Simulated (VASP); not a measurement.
A run of VASP 6.6.1:

File INCAR:

```
PREC = Accurate
ENCUT = 600
EDIFF = 1E-6
ISMEAR = 0
SIGMA = 0.02
LREAL = False
LASPH = True
NELM = 120
ALGO = Normal
ISIF = 2
LWAVE = False
LCHARG = True
GGA = PE
LELF = True
LVHAR = True
NBANDS = 11
GGA_COMPAT = False
```

KPOINTS

```
regular mesh
0
Gamma
  8 8 8
```

POSCAR

```
MgSe
1.0
    0.0000000000      3.0271787612      3.0271787612
    3.0271787612      0.0000000000      3.0271787612
    3.0271787612      3.0271787612      0.0000000000
Mg Se
1 1
Direct
    0.0000000000      0.0000000000      0.0000000000
    0.2500000000      0.2500000000      0.2500000000
```

Potentials or basis: VASP PAW PBE potentials, release 64 (Mg, Se).

Launch:

```console
$ cat potpaw_PBE.64/Mg/POTCAR potpaw_PBE.64/Se/POTCAR > POTCAR
$ mpirun -np 1 vasp_std > vasp.out
```

Hardware: 1 thread of AMD EPYC 9R45 96-Core Processor (Zen 5), with other jobs on the host.

How long does it take, and how much memory?

Wall time 11 s on 1 thread of AMD EPYC 9R45 96-Core Processor (Zen 5), with other jobs on the host, peak memory 0.18 GiB. Counts: scf iterations 13, k points 29.
